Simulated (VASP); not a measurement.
Wanted: the native input for a VASP 6.6.1 run.

- Task: single point
- Functional: r2SCAN
- Potentials or basis: VASP PAW PBE potentials, release 64 (Cu_sv_GW, N)
- Cutoff: 900 eV
- k mesh: 6 × 6 × 6
- Occupations: fermi-dirac, width 0.02 eV
- Spin: no spin polarisation
- Dipole correction: no
- Further INCAR settings: ALGO = Normal; EDIFF = 1e-06; NBANDS = 39

Cu3N:

```xyz
4
Lattice="3.7894 0.0000 0.0000 0.0000 3.7894 0.0000 0.0000 0.0000 3.7894" Properties=species:S:1:pos:R:3 pbc="T T T"
Cu    1.8947    0.0000    0.0000
Cu    0.0000    1.8947    0.0000
Cu    0.0000    0.0000    1.8947
N     0.0000    0.0000    0.0000
```

These files were run (other wordings do the same):

POSCAR

```
Cu3N
1.0
    3.7893700971      0.0000000000      0.0000000000
    0.0000000000      3.7893700971      0.0000000000
    0.0000000000      0.0000000000      3.7893700971
Cu N
3 1
Direct
    0.5000000000      0.0000000000      0.0000000000
    0.0000000000      0.5000000000      0.0000000000
    0.0000000000      0.0000000000      0.5000000000
    0.0000000000      0.0000000000      0.0000000000
```

INCAR.step1

```
SYSTEM = Cu3N
  ALGO = Normal
  EDIFF = 1E-5
  ENCUT = 900
  GGA = PE
  GGA_COMPAT = .False.
  ISMEAR = -1
  LASPH = .True.
  LCHARG = .False.
  LREAL = .False.
  LWAVE = .True.
  NBANDS = 39
  NELM = 120
  PREC = Accurate
  SIGMA = 0.02
```

INCAR.step2

```
SYSTEM = Cu3N
  ALGO = Normal
  EDIFF = 1E-6
  ENCUT = 900
  GGA_COMPAT = .False.
  ISIF = 2
  ISMEAR = -1
  ISTART = 1
  LASPH = .True.
  LCHARG = .False.
  LMIXTAU = .True.
  LREAL = .False.
  LWAVE = .False.
  METAGGA = R2SCAN
  NBANDS = 39
  NELM = 120
  PREC = Accurate
  SIGMA = 0.02
```

KPOINTS

```
k-points
0
Gamma
  6 6 6
  0 0 0
```

Potentials or basis: VASP PAW PBE potentials, release 64 (Cu_sv_GW, N).

The run is started by

```console
$ cat potpaw_PBE.64/Cu_sv_GW/POTCAR potpaw_PBE.64/N/POTCAR > POTCAR
$ cp INCAR.step1 INCAR
$ mpirun -np 1 vasp_std > vasp.out
$ cp INCAR.step2 INCAR
$ mpirun -np 1 vasp_std > vasp.out
```

Results of the run:

| Quantity | Value |
| --- | --- |
| Pressure | -0.4 GPa |
| Band gap on the k mesh | 0.21 eV (least direct gap 0.80 eV) |

Caveat: semilocal functionals underestimate gaps, and a narrow one can read as zero; the PAW data sets were made with another functional, which shifts forces and pressure a little.

It took 6.4 min on 1 thread of Intel(R) Xeon(R) Platinum 8488C (Sapphire Rapids), on a shared host, peak memory 0.32 GiB.
